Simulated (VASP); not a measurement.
# TiB2 (P4_2/mnm) in VASP: single point with PBEsol

Aim: the single point of TiB2 with PBEsol.

Everything below comes from runs of VASP 6.6.1. Logs are shortened: lines on timing, memory, paths and dates and some standing lists are left out, and cuts for length are marked.

## 1. The cell of the first run

The structure is tetragonal, space group P4_2/mnm (No. 136). The conventional cell has a = 4.101 Å, b = 4.101 Å, c = 4.278 Å, α = 90.00°, β = 90.00°, γ = 90.00°. Within 2.8 Å of Ti (site symmetry mmm) lie 6 B at 2.13 to 2.27 Å. Within 2.3 Å of B (site symmetry m2m) lie 1 B at 1.54 Å and 3 Ti at 2.13 to 2.27 Å.

## 2. Single point, PBEsol

File INCAR:

```
SYSTEM = TiB2
PREC = Accurate
ENCUT = 500
EDIFF = 1E-6
ISMEAR = 1
SIGMA = 0.05
LREAL = .FALSE.
LASPH = .TRUE.
NELM = 120
ALGO = Normal
ISIF = 2
LWAVE = .FALSE.
LCHARG = .FALSE.
GGA = PS
NBANDS = 27
GGA_COMPAT = .FALSE.
```

File KPOINTS:

```
regular mesh
0
G
  4 4 6
  0 0 0
```

File POSCAR:

```
TiB2
1.0
    4.1010391061      0.0000000000      0.0000000000
    0.0000000000      4.1010391061      0.0000000000
    0.0000000000      0.0000000000      4.2777345527
Ti B
2 4
Direct
    0.0000000000      0.0000000000      0.0000000000
    0.5000000000      0.5000000000      0.5000000000
    0.3669903658      0.3669903658      0.0000000000
    0.1330096342      0.8669903658      0.5000000000
    0.6330096342      0.6330096342      0.0000000000
    0.8669903658      0.1330096342      0.5000000000
```

Potentials or basis: VASP PAW PBE potentials, release 64 (Ti_sv, B).

Started as:

```
cat potpaw_PBE.64/Ti_sv/POTCAR potpaw_PBE.64/B/POTCAR > POTCAR
mpirun -np 1 vasp_std > vasp.out
```

OUTCAR:

```text
SYSTEM = TiB2
   PREC = Accurate
   ENCUT = 500
   EDIFF = 1E-6
   ISMEAR = 1
   LREAL = .FALSE.
   LASPH = .TRUE.
   NELM = 120
   ISIF = 2
   GGA = PS

 ion  position               nearest neighbor table
   1  0.000  0.000  0.000-   3 2.13   5 2.13   4 2.27   6 2.27   4 2.27   6 2.27
   2  0.500  0.500  0.500-   4 2.13   6 2.13   5 2.27   3 2.27   3 2.27   5 2.27
   3  0.367  0.367  0.000-   5 1.54   1 2.13   2 2.27   2 2.27
   4  0.133  0.867  0.500-   6 1.54   2 2.13   1 2.27   1 2.27
   5  0.633  0.633  0.000-   3 1.54   1 2.13   2 2.27   2 2.27
   6  0.867  0.133  0.500-   4 1.54   2 2.13   1 2.27   1 2.27

  LATTYP: Found a simple tetragonal cell.
 ALAT       =     4.1010391061
 C/A-ratio  =     1.0430855308

  Lattice vectors:

 A1 = (   4.1010391061,   0.0000000000,   0.0000000000)
 A2 = (   0.0000000000,   4.1010391061,   0.0000000000)
 A3 = (   0.0000000000,   0.0000000000,   4.2777345527)

Analysis of symmetry for initial positions (statically):
=====================================================================
 Subroutine PRICEL returns:
 Original cell was already a primitive cell.

 Routine SETGRP: Setting up the symmetry group for a
 simple tetragonal supercell.

 Subroutine GETGRP returns: Found 16 space group operations
 (whereof  8 operations were pure point group operations)
 out of a pool of 16 trial point group operations.

The static configuration has the point symmetry D_2h.
 The point group associated with its full space group is D_4h.

Analysis of symmetry for dynamics (positions and initial velocities):
=====================================================================
 Subroutine PRICEL returns:
 Original cell was already a primitive cell.

 Routine SETGRP: Setting up the symmetry group for a
 simple tetragonal supercell.

 Subroutine GETGRP returns: Found 16 space group operations
 (whereof  8 operations were pure point group operations)
 out of a pool of 16 trial point group operations.

The dynamic configuration has the point symmetry D_2h.
 The point group associated with its full space group is D_4h.

 Subroutine INISYM returns: Found 16 space group operations
 (whereof  8 operations are pure point group operations),
 and found     1 'primitive' translations

----------------------------------------------------------------------------------------

                                     Primitive cell

  volume of cell :      71.9452

  direct lattice vectors                    reciprocal lattice vectors
     4.101039106  0.000000000  0.000000000     0.243840640  0.000000000  0.000000000
     0.000000000  4.101039106  0.000000000     0.000000000  0.243840640  0.000000000
     0.000000000  0.000000000  4.277734553     0.000000000  0.000000000  0.233768596

  length of vectors
     4.101039106  4.101039106  4.277734553     0.243840640  0.243840640  0.233768596

  position of ions in fractional coordinates (direct lattice)
     0.000000000  0.000000000  0.000000000
     0.500000000  0.500000000  0.500000000
     0.366990366  0.366990366  0.000000000
     0.133009634  0.866990366  0.500000000
     0.633009634  0.633009634  0.000000000
     0.866990366  0.133009634  0.500000000

  ion indices of the primitive-cell ions
   primitive index   ion index
                 1           1
                 2           2
                 3           3
                 4           4
                 5           5
                 6           6

----------------------------------------------------------------------------------------

 KPOINTS: regular mesh

Automatic generation of k-mesh.
 Grid dimensions read from file:
 generate k-points for:    4    4    6

 Generating k-lattice:

  Cartesian coordinates                     Fractional coordinates (reciprocal lattice)
     0.060960160  0.000000000  0.000000000     0.250000000  0.000000000  0.000000000
     0.000000000  0.060960160  0.000000000     0.000000000  0.250000000  0.000000000
     0.000000000  0.000000000  0.038961433     0.000000000  0.000000000  0.166666667

  Length of vectors
     0.060960160  0.060960160  0.038961433

  Shift w.r.t. Gamma in fractional coordinates (k-lattice)
     0.000000000  0.000000000  0.000000000

 Subroutine IBZKPT returns following result:
 ===========================================

 Found     24 irreducible k-points:

 Following reciprocal coordinates:
            Coordinates               Weight
  0.000000  0.000000  0.000000      1.000000
  0.250000  0.000000  0.000000      4.000000
  0.500000  0.000000  0.000000      2.000000
  0.250000  0.250000  0.000000      4.000000
  0.500000  0.250000  0.000000      4.000000
  0.500000  0.500000  0.000000      1.000000
[... 16 lines left out ...]
  0.500000  0.250000  0.500000      4.000000
  0.500000  0.500000  0.500000      1.000000
   k-points           NKPTS =     24   k-points in BZ     NKDIM =     24   number of bands    NBANDS=     27
   number of dos      NEDOS =    301   number of ions     NIONS =      6
   total plane-waves  NPLWV =  28800
   dimension x,y,z NGX =    30 NGY =   30 NGZ =   32
   dimension x,y,z NGXF=    60 NGYF=   60 NGZF=   64
   ions per type =               2   4
   NGX,Y,Z   is equivalent  to a cutoff of  12.16, 12.16, 12.44 a.u.
   NGXF,Y,Z  is equivalent  to a cutoff of  24.32, 24.32, 24.87 a.u.
 SYSTEM =  TiB2
   PREC   = accura    normal or accurate (medium, high low for compatibility)
   ISTART =      0    job   : 0-new  1-cont  2-samecut
   ICHARG =      2    charge: 1-file 2-atom 10-const
   ISPIN  =      1    spin polarized calculation?
   LNONCOLLINEAR =      F non collinear calculations
   LSORBIT =      F    spin-orbit coupling
   LASPH  =      T    aspherical Exc in radial PAW
   ENCUT  =  500.0 eV  36.75 Ry    6.06 a.u.   7.48  7.48  7.80*2*pi/ulx,y,z
   NELM   =    120;   NELMIN=  2; NELMDL= -5     # of ELM steps
   EDIFF  = 0.1E-05   stopping-criterion for ELM
   LREAL  =      F    real-space projection
   EDIFFG = 0.1E-04   stopping-criterion for IOM
   NSW    =      0    number of steps for IOM
   IBRION =     -1    ionic relax: 0-MD 1-quasi-New 2-CG
   NFREE  =      0    steps in history (QN), initial steepest desc. (CG)
   ISIF   =      2    stress and relaxation
   ISYM   =      2    0-nonsym 1-usesym 2-fastsym
   POTIM  = 0.5000    time-step for ionic-motion
   TEBEG  =    0.0;   TEEND  =   0.0 temperature during run
   PSTRESS=    0.0 pullay stress
   NELECT =      36.0000    total number of electrons
   NUPDOWN=      -1.0000    fix difference up-down
   EMIN   =  10.00;   EMAX   =-10.00  energy-range for DOS
   EFERMI =   0.00;   METHOD = LEGACY
   ISMEAR =     1;   SIGMA  =   0.05  broadening in eV -4-tet -1-fermi 0-gaus
   EFERMI_NEDOS =   21; number of points for ismear=-14 and -15
   IALGO  =     38    algorithm
   IMIX   =      4    mixing-type and parameters
     AMIX     =   0.40;   BMIX     =  1.00
     AMIX_MAG =   1.60;   BMIX_MAG =  1.00
  volume/ion in A,a.u.               =      11.99        80.92
  Fermi-wavevector in a.u.,A,eV,Ry     =   1.299696  2.456069 22.983093  1.689210
  Thomas-Fermi vector in A             =   2.430943
   LORBIT       =      0    0 simple, 1 ext, 2 COOP (PROOUT), +10 PAW based schemes
   GGA     = PS    functional components
   LHFCALC =     F    Hartree Fock is set to
   AEXX    =    0.0000 exact exchange contribution
   IVDW    =     0    specifies the selected vdW correction
   LEPSILON=     F    determine dielectric tensor
   LRPA    =     F    only Hartree local field effects (RPA)
 non-spin polarized calculation
 Methfessel and Paxton  Order N= 1 SIGMA  =   0.05
  energy-cutoff  :      500.00
  volume of cell :       71.95
 maximum number of plane-waves:      1864
 NGX is ok and might be reduce to    30

 number of electron      36.0000004 magnetization

 Free energy of the ion-electron system (eV)
  ---------------------------------------------------
  ext. energy  EPLUGINS =         0.00000000
  ---------------------------------------------------
  free energy    TOTEN  =       -41.21647785 eV

  energy without entropy =      -41.21685995  energy(sigma->0) =      -41.21660521

 E-fermi :   5.8781     XC(G=0): -11.1340

 val. band max:        5.8492522130   @ k =   0.2500   0.2500   0.3333
 cond. band min:       5.9020200065   @ k =   0.5000   0.0000   0.1667
 fundamental gap:      0.0527677935
 Fermi energy:         5.8780633489

 k-point     1 :       0.0000    0.0000    0.0000
  band No.  band energies     occupation
      1     -50.9228      2.00000
      2     -50.9112      2.00000
      3     -27.4560      2.00000
      4     -27.4560      2.00000
      5     -27.2494      2.00000
      6     -27.2494      2.00000
[... 19 lines left out ...]
     26       7.7933      0.00000
     27      10.1968      0.00000

 k-point     2 :       0.2500    0.0000    0.0000
  band No.  band energies     occupation
      1     -50.9209      2.00000
      2     -50.9127      2.00000
      3     -27.4573      2.00000
      4     -27.4562      2.00000
      5     -27.2542      2.00000
      6     -27.2531      2.00000
[... 19 lines left out ...]
     26       8.9226      0.00000
     27       9.9573      0.00000

 k-point     3 :       0.5000    0.0000    0.0000
  band No.  band energies     occupation
      1     -50.9166      2.00000
      2     -50.9166      2.00000
      3     -27.4575      2.00000
      4     -27.4575      2.00000
      5     -27.2580      2.00000
      6     -27.2580      2.00000
[... 594 lines left out ...]
      1     -50.9163      2.00000
      2     -50.9163      2.00000
      3     -27.4611      2.00000
      4     -27.4611      2.00000
      5     -27.2643      2.00000
      6     -27.2643      2.00000
[... 19 lines left out ...]
     26       8.7737      0.00000
     27      10.4667      0.00000

 k-point    24 :       0.5000    0.5000    0.5000
  band No.  band energies     occupation
      1     -50.9161      2.00000
      2     -50.9161      2.00000
      3     -27.4622      2.00000
      4     -27.4622      2.00000
      5     -27.2624      2.00000
      6     -27.2624      2.00000
[... 19 lines left out ...]
     26       8.4598      0.00000
     27      11.2895      0.00000

------------------------ aborting loop because EDIFF is reached ----------------------------------------

  FORCE on cell =-STRESS in cart. coord.  units (eV):
  Direction    XX          YY          ZZ          XY          YZ          ZX
  --------------------------------------------------------------------------------------
  -------------------------------------------------------------------------------------
  Total       -0.0297985     -0.0297985     -0.0495424     -0.0000000      0.0000000      0.0000000
  in kB       -0.6635963     -0.6635963     -1.1032800     -0.0000000      0.0000000      0.0000000
  external PRESSURE =      -0.8101576 kB  Pullay stress =       0.0000000 kB

 VOLUME and BASIS-vectors are now :
 -----------------------------------------------------------------------------
  energy-cutoff  :      500.00
  volume of cell :       71.95
      direct lattice vectors                 reciprocal lattice vectors
     4.101039106  0.000000000  0.000000000     0.243840640  0.000000000  0.000000000
     0.000000000  4.101039106  0.000000000     0.000000000  0.243840640  0.000000000
     0.000000000  0.000000000  4.277734553     0.000000000  0.000000000  0.233768596

 POSITION                                       TOTAL-FORCE (eV/Angst)
 -----------------------------------------------------------------------------------
      0.00000      0.00000      0.00000         0.000000      0.000000      0.000000
      2.05052      2.05052      2.13887         0.000000      0.000000      0.000000
      1.50504      1.50504      0.00000         0.000774      0.000774      0.000000
      0.54548      3.55556      2.13887        -0.000774      0.000774      0.000000
      2.59600      2.59600      0.00000        -0.000774     -0.000774      0.000000
      3.55556      0.54548      2.13887         0.000774     -0.000774      0.000000
 -----------------------------------------------------------------------------------
    total drift:                               -0.000000      0.000000      0.000000

  FREE ENERGIE OF THE ION-ELECTRON SYSTEM (eV)
  ---------------------------------------------------
  free  energy   TOTEN  =       -41.2164778474 eV

  energy  without entropy=      -41.2168599454  energy(sigma->0) =      -41.21660521
```

Run time: 35 s. Hardware: 1 thread of AMD EPYC 7R43 (Zen 3), shared host; peak memory 0.15 GiB.

What came out:

* Free energy: -41.2165 eV
* Pressure: -0.1 GPa
* Band gap on the k mesh: zero (bands 18 and 19 overlap by 1.75 eV)

Caveat: the k points lie up to 0.38 Å⁻¹ apart, too coarse for converged energies and pressures of a metal; the PAW data sets were made with another functional, which shifts forces and pressure a little.

The gap in the log of VASP goes by the Fermi energy; the results here count the filled bands.